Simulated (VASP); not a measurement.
# C (Fd-3m) in VASP: notebook, part 2 of 2

VASP 6.6.1. The steps go on from the part before.

### Step 4. Vibrations by perturbation theory, PBE

File INCAR:

```
  ALGO = Normal
  EDIFF = 1E-8
  ENCUT = 520
  GGA = PE
  IBRION = 8
  ISIF = 2
  ISMEAR = -1
  LASPH = T
  LCHARG = T
  LREAL = F
  LWAVE = F
  NBANDS = 11
  NELM = 60
  NSW = 1
  PREC = Accurate
  SIGMA = 0.05
```

File KPOINTS:

```
k-points
0
Gamma
  10 10 10
```

File POSCAR:

```
C
1.0
    0.0000000000      1.7833700000      1.7833700000
    1.7833700000      0.0000000000      1.7833700000
    1.7833700000      1.7833700000      0.0000000000
C
2
Direct
    0.7500000000      0.7500000000      0.7500000000
    0.5000000000      0.5000000000      0.5000000000
```

Potentials or basis: VASP PAW PBE potentials, release 64 (C).

Started as:

```bash
$ cat potpaw_PBE.64/C/POTCAR > POTCAR
$ mpirun -np 1 vasp_std > vasp.out
```

OUTCAR:

```text
EDIFF = 1E-8
   ENCUT = 520
   GGA = PE
   IBRION = 8
   ISIF = 2
   ISMEAR = -1
   LASPH = T
   LREAL = F
   NELM = 60
   NSW = 1
   PREC = Accurate

 ion  position               nearest neighbor table
   1  0.750  0.750  0.750-   2 1.54   2 1.54   2 1.54   2 1.54
   2  0.500  0.500  0.500-   1 1.54   1 1.54   1 1.54   1 1.54

  LATTYP: Found a face centered cubic cell.
 ALAT       =     3.5667400000

  Lattice vectors:

 A1 = (   0.0000000000,   1.7833700000,   1.7833700000)
 A2 = (   1.7833700000,   0.0000000000,   1.7833700000)
 A3 = (   1.7833700000,   1.7833700000,   0.0000000000)

Analysis of symmetry for initial positions (statically):
=====================================================================
 Subroutine PRICEL returns:
 Original cell was already a primitive cell.

 Routine SETGRP: Setting up the symmetry group for a
 face centered cubic supercell.

 Subroutine GETGRP returns: Found 48 space group operations
 (whereof 24 operations were pure point group operations)
 out of a pool of 48 trial point group operations.

The static configuration has the point symmetry T_d .
 The point group associated with its full space group is O_h .

Analysis of symmetry for dynamics (positions and initial velocities):
=====================================================================
 Subroutine PRICEL returns:
 Original cell was already a primitive cell.

 Routine SETGRP: Setting up the symmetry group for a
 face centered cubic supercell.

 Subroutine GETGRP returns: Found 48 space group operations
 (whereof 24 operations were pure point group operations)
 out of a pool of 48 trial point group operations.

The dynamic configuration has the point symmetry T_d .
[... 515 lines left out ...]
      2.67505      2.67505      2.67505         0.000000      0.000000      0.000000
      1.78337      1.78337      1.78337        -0.000000     -0.000000     -0.000000
 -----------------------------------------------------------------------------------
    total drift:                                0.000000     -0.000000      0.000000

  FREE ENERGIE OF THE ION-ELECTRON SYSTEM (eV)
  ---------------------------------------------------
  free  energy   TOTEN  =       -18.1851631025 eV

  energy  without entropy=      -18.1851631025  energy(sigma->0) =      -18.18516310

[... ionic steps 2 to 3 ...]

--------------------------------------- Ionic step        4  -------------------------------------------

 Free energy of the ion-electron system (eV)
  ---------------------------------------------------
  ---------------------------------------------------
  free energy    TOTEN  =        -0.11187599 eV

  energy without entropy =       -0.11187599

------------------------ aborting loop because EDIFF is reached ----------------------------------------

 INTERNAL STRAIN TENSOR  FOR ION    1  DIRECTION 1   (eV/Angst):
 -----------------------------------------------------------------------------
    -0.01444  0.00000  0.00000
     0.00000  0.00783 -3.06445
     0.00000 -3.06445  0.00783

 INTERNAL STRAIN TENSOR FOR ION    2 for displacements in x,y,z  (eV/Angst):
          X           Y           Z          XY          YZ          ZX
  --------------------------------------------------------------------------------
  x     0.00000    -0.00000    -0.00000     0.00000     3.06445     0.00000
  y    -0.00000     0.00000    -0.00000     0.00000     0.00000     3.06445
  z    -0.00000    -0.00000     0.00000     3.06445     0.00000     0.00000

 SECOND DERIVATIVES (NOT SYMMETRIZED)
 ------------------------------------
               1X          1Y          1Z          2X          2Y          2Z
  1X   -37.239086    0.000000    0.000000   37.239086    0.000000    0.000000
  1Y     0.000000  -37.239086    0.000000    0.000000   37.239086    0.000000
  1Z     0.000000    0.000000  -37.239086    0.000000    0.000000   37.239086
  2X    37.239086    0.000000    0.000000  -37.239086    0.000000    0.000000
  2Y     0.000000   37.239086    0.000000    0.000000  -37.239086    0.000000
  2Z     0.000000    0.000000   37.239086    0.000000    0.000000  -37.239086

 Eigenvectors and eigenvalues of the dynamical matrix
 ----------------------------------------------------

   1 f  =   38.929215 THz   244.599471 2PiTHz 1298.538836 cm-1   160.998224 meV
             X         Y         Z           dx          dy          dz
      2.675055  2.675055  2.675055     0.000000   -0.707107    0.000000
      1.783370  1.783370  1.783370     0.000000    0.707107    0.000000
[... 21 lines left out ...]
   6 f  =    0.000000 THz     0.000000 2PiTHz    0.000000 cm-1     0.000000 meV
             X         Y         Z           dx          dy          dz
      2.675055  2.675055  2.675055     0.000000    0.000000    0.707107
      1.783370  1.783370  1.783370     0.000000    0.000000    0.707107

--------------------------------------------------------------------------------------------------------

 ELASTIC MODULI CONTR FROM IONIC RELAXATION (kBar)
 Direction    XX          YY          ZZ          XY          YZ          ZX
 --------------------------------------------------------------------------------
 XX          -0.0000     -0.0000     -0.0000      0.0000      0.0000      0.0000
 YY          -0.0000     -0.0000     -0.0000      0.0000      0.0000      0.0000
 ZZ          -0.0000     -0.0000     -0.0000      0.0000      0.0000      0.0000
 XY           0.0000      0.0000      0.0000    -35.6175      0.0000      0.0000
 YZ           0.0000      0.0000      0.0000      0.0000    -35.6175      0.0000
 ZX           0.0000      0.0000      0.0000      0.0000      0.0000    -35.6175
 --------------------------------------------------------------------------------
```

stdout:

```text
POSCAR found type information on POSCAR C
 POSCAR found :  1 types and       2 ions
 scaLAPACK will be used
 LDA part: xc-table for (Slater+PW92), standard interpolation
 POSCAR, INCAR and KPOINTS ok, starting setup
 FFT: planning ... GRIDC
 FFT: planning ... GRID_SOFT
 FFT: planning ... GRID
 WAVECAR not read
 entering main loop
 Linear response reoptimize wavefunctions to high precision
 Linear response DOF=           1
 Linear response progress:
 first order change of Fermi-energy   0.16943E+01
 force on displaced ion       1 direction 1 : -37.239  -0.000  -0.000
 Linear response finished
```

Run time: 24 s. Hardware: 1 thread of Intel Xeon Platinum 8375C at 2.90GHz (Ice Lake), shared host; peak memory 0.15 GiB.

Results:

- Highest phonon frequency at Γ: 1299 cm⁻¹

Phonon frequencies in cm⁻¹ (negative: imaginary):
```csv
q point,frequencies
"(0.000, 0.000, 0.000)",0 0 0 1299 1299 1299
```

Caveat: the cell wasn't relaxed at this level first, which shifts response properties.

### Step 5. Dielectric tensor, LDA

File INCAR:

```
  PREC = Accurate
  ENCUT = 520
  EDIFF = 1E-8
  ISMEAR = 0
  SIGMA = 0.01
  LREAL = False
  LASPH = True
  NELM = 100
  ALGO = Normal
  ISIF = 2
  LWAVE = False
  LCHARG = False
  LEPSILON = True
```

File KPOINTS:

```
regular mesh
0
Gamma
  13 13 13
```

POSCAR is that of step 4.

Potentials or basis: VASP PAW LDA potentials, release 64 (C).

Started as:

```bash
$ cat potpaw_LDA.64/C/POTCAR > POTCAR
$ mpirun -np 1 vasp_std > vasp.out
```

OUTCAR:

```text
PREC = Accurate
   ENCUT = 520
   EDIFF = 1E-8
   ISMEAR = 0
   LREAL = False
   LASPH = True
   NELM = 100
   ISIF = 2
   LEPSILON = True

 ion  position               nearest neighbor table
   1  0.750  0.750  0.750-   2 1.54   2 1.54   2 1.54   2 1.54
   2  0.500  0.500  0.500-   1 1.54   1 1.54   1 1.54   1 1.54

  LATTYP: Found a face centered cubic cell.
 ALAT       =     3.5667400000

  Lattice vectors:

 A1 = (   0.0000000000,   1.7833700000,   1.7833700000)
 A2 = (   1.7833700000,   0.0000000000,   1.7833700000)
 A3 = (   1.7833700000,   1.7833700000,   0.0000000000)
[... 510 lines left out ...]

 PIEZOELECTRIC TENSOR FIELD DIRECTION 3  (C/m^2)
 -----------------------------------------------------------------------------
    -0.00018 -0.00000  0.00000
    -0.00000 -0.00018  0.00000
     0.00000  0.00000 -0.00026

 MACROSCOPIC STATIC DIELECTRIC TENSOR (including local field effects in DFT)
 ------------------------------------------------------
           5.804769    -0.000000     0.000000
           0.000000     5.804769     0.000000
           0.000000     0.000000     5.804769
 ------------------------------------------------------

 PIEZOELECTRIC TENSOR (including local field effects)  for field in x, y, z        (e  Angst)
          XX          YY          ZZ          XY          YZ          ZX
  --------------------------------------------------------------------------------
  x     0.00000    -0.00000    -0.00000     0.00000    -0.00000    -0.00000
  y     0.00000    -0.00000     0.00000    -0.00000     0.00000    -0.00000
  z     0.00000     0.00000    -0.00000    -0.00000    -0.00000     0.00000

 PIEZOELECTRIC TENSOR (including local field effects)  for field in x, y, z        (C/m^2)
          XX          YY          ZZ          XY          YZ          ZX
  --------------------------------------------------------------------------------
  x     0.00000    -0.00000    -0.00000     0.00000    -0.00000    -0.00000
  y     0.00000    -0.00000     0.00000    -0.00000     0.00000    -0.00000
  z     0.00000     0.00000    -0.00000    -0.00000    -0.00000     0.00000

 BORN EFFECTIVE CHARGES (including local field effects) (in |e|, cummulative output)
 ---------------------------------------------------------------------------------
 ion    1
    1     0.00000    -0.00000    -0.00000
    2     0.00000     0.00000     0.00000
    3     0.00000     0.00000     0.00000
 ion    2
    1    -0.00000     0.00000     0.00000
    2     0.00000    -0.00000     0.00000
    3     0.00000     0.00000    -0.00000
```

stdout:

```text
POSCAR found type information on POSCAR C
 POSCAR found :  1 types and       2 ions
 scaLAPACK will be used
 LDA part: xc-table for (Slater(with rela. corr.)+CA(PZ))
 , standard interpolation
 POSCAR, INCAR and KPOINTS ok, starting setup
 FFT: planning ... GRIDC
 FFT: planning ... GRID_SOFT
 FFT: planning ... GRID
 WAVECAR not read
 entering main loop
 Linear response reoptimize wavefunctions to high precision
 Linear response G [H, r] |phi>, progress :
  Direction:   1
 Linear response G [H, r] |phi>, progress :
  Direction:   2
 Linear response G [H, r] |phi>, progress :
  Direction:   3
 Linear response to external field (no local field effect), progress :
  Direction:   1
 dielectric tensor                  component  1 :     7.017     2.687     0.772
 Linear response to external field (no local field effect), progress :
  Direction:   2
 dielectric tensor                  component  2 :     2.687     6.918    -1.016
 Linear response to external field (no local field effect), progress :
  Direction:   3
 dielectric tensor                  component  3 :     0.772    -1.016     4.018
 Linear response to external field, progress :
  Direction:   1
 dielectric tensor                  component  1 :     5.805     1.503     0.522
 Linear response to external field, progress :
  Direction:   2
 dielectric tensor                  component  2 :     1.219     5.805     0.018
 Linear response to external field, progress :
  Direction:   3
 dielectric tensor                  component  3 :     0.233     1.005     5.805
 Born effective charges drift removed
```

It took 70 s on 1 thread of Intel Xeon Platinum 8375C at 2.90GHz (Ice Lake), shared host; peak memory 0.15 GiB.

Results:

| Item | Value |
| --- | --- |
| Band gap on the k mesh | 4.11 eV, indirect (least direct gap 5.54 eV) |
| Electronic dielectric tensor (diagonal) | 5.80 |
| Born charges (mean of the diagonal) | C +0.00 e |

Levels at points of the mesh, in eV from the valence-band top:
| k point | band 1 | band 2 | band 3 | band 4 | band 5 | band 6 | band 7 | band 8 |
| --- | --- | --- | --- | --- | --- | --- | --- | --- |
| (0.00, 0.00, 0.00) | -21.32 | 0.00 | 0.00 | 0.00 | 5.54 | 5.54 | 5.54 | 13.56 |

Electronic dielectric tensor:
```
5.80 0.00 0.00
0.00 5.80 0.00
0.00 0.00 5.80
```

Born effective charge tensors (e):
atom 1, C
```
0.00 0.00 0.00
0.00 0.00 0.00
0.00 0.00 0.00
```
atom 2, C
```
0.00 0.00 0.00
0.00 0.00 0.00
0.00 0.00 0.00
```

### Step 6. Elastic constants, PBE

File INCAR:

```
ALGO     = Normal         # electronic algorithm
EDIFF    = 1E-8           # SCF threshold, eV
ENCUT    = 600            # plane-wave cutoff, eV
GGA      = PE             # functional
IBRION   = 6              # ionic algorithm
ISIF     = 3              # what is computed and relaxed
ISMEAR   = -1             # smearing method
LASPH    = True           # aspherical terms in the spheres
LCHARG   = True           # write CHGCAR
LREAL    = False          # projectors in reciprocal space
LWAVE    = False          # write WAVECAR
NELM     = 60             # most SCF steps
NFREE    = 2            
NSW      = 1              # ionic steps
POTIM    = 0.015          # step
PREC     = Accurate       # precision mode
SIGMA    = 0.05           # smearing width, eV
```

File KPOINTS:

```
k-points
0
Gamma
  10 10 10
```

POSCAR is that of step 5.

Potentials or basis: VASP PAW PBE potentials, release 64 (C).

Started as:

```bash
$ cat potpaw_PBE.64/C/POTCAR > POTCAR
$ mpirun -np 1 vasp_std > vasp.out
```

Run time: 2.2 min. Hardware: 1 thread of Intel Xeon Platinum 8375C at 2.90GHz (Ice Lake), shared host; peak memory 0.16 GiB.

It converged, with:

* Elastic constants C11, C12, C44: 1059, 130, 565 GPa
* Voigt bulk modulus: 439 GPa
* Highest phonon frequency at Γ: 1299 cm⁻¹

Phonon frequencies in cm⁻¹ (negative: imaginary):
```csv
q point,frequencies
"(0.000, 0.000, 0.000)",0 0 0 1299 1299 1299
```

Elastic tensor in Voigt notation (GPa, in the Cartesian axes of the cell as first typed):
```
1059  130  130    0    0    0
 130 1059  130    0    0    0
 130  130 1059    0    0    0
   0    0    0  565    0    0
   0    0    0    0  565    0
   0    0    0    0    0  565
```

Clamped-ion elastic tensor (GPa):
```
1059  130  130    0    0    0
 130 1059  130    0    0    0
 130  130 1059    0    0    0
   0    0    0  568    0    0
   0    0    0    0  568    0
   0    0    0    0    0  568
```

On the elastic constants: the cell is under a pressure of 1.8 GPa, the mean of the first three numbers on the first "in kB" line of OUTCAR. By convention, VASP's IBRION = 6 tables give the curvature of the energy in logarithmic strain, while the moduli and stability follow from the slopes of stress against strain. In a stressed cell the two differ by the pressure in the nine constants of the upper-left block (C11, C12, …, C33). So 1.8 GPa was added to those nine, and the others, such as C44, are unchanged. That makes C11 1059 GPa in place of 1057, and the Voigt bulk modulus 439 GPa in place of 437.

Caveat: the cell is under stress, which shifts elastic constants.
